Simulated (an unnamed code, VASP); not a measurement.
# One calculation of SnPb3O4, two programs

```
Sn Pb O
1.0
     4.00624    0.00000    0.00000
     0.00000    4.00624    0.00000
     0.00000    0.00000   10.79069
Sn Pb O
1 3 4
Direct
  0.00000 0.00000 0.10818
  0.00000 0.00000 0.60627
  0.50000 0.50000 0.38241
  0.50000 0.50000 0.89333
  0.00000 0.50000 0.00811
  0.00000 0.50000 0.49679
  0.50000 0.00000 0.00811
  0.50000 0.00000 0.49679
```

Alike in both runs: functional PBE; k mesh 4 × 4 × 2; occupations gaussian, width 0.1 eV; no spin polarisation.

The unnamed code relaxed the structure, and its values are those at the end. VASP's run is a single point on that final structure, the one shown.

|  | VASP | unnamed code |
| --- | --- | --- |
| version | VASP 6.6.1 | unnamed code |
| potentials or method | VASP PAW PBE potentials, release 64 (Sn_d, Pb_d, O) | scalar-relativistic, plane waves, PAW |
| plane-wave cutoff (eV) | 520 | 420 |
| valence electrons in the cell | 80 | 80 |

|  | VASP | unnamed code | unnamed code less VASP |
| --- | --- | --- | --- |
| gap on the k mesh at the Fermi level (eV) | 1.45 | 1.44 | -0.007 |
| least direct gap on the mesh (eV) | 1.74 | 1.76 | +0.022 |
| pressure (GPa) | 0.1 | 0.1 | -0.08 |
| rms of the force components (eV/Å) | 0.023 | 0.008 | -0.0151 |

With one functional, cell and mesh, what is left measures potentials, basis and numerics.

Neither program's run includes spin-orbit coupling.

Run times:

|  | unnamed code | VASP |
| --- | --- | --- |
| wall time | 44 s | not given |
| run on | 1 thread | 1 core |
| processor | Intel Xeon 6975P-C (Granite Rapids) | Intel Xeon 6975P-C (Granite Rapids) |
| launch command | `dft run input.yaml --threads 1 --pin off --max-ram 2560MiB --backend cpu --events-out ev --progress --plain --runs-dir out` | `mpirun -np 1 vasp_std > vasp.out` |

Each run was timed once on a shared host, so it is rough. The unnamed code's time covers its whole relaxation, of 9 steps. The unnamed code was a development build.
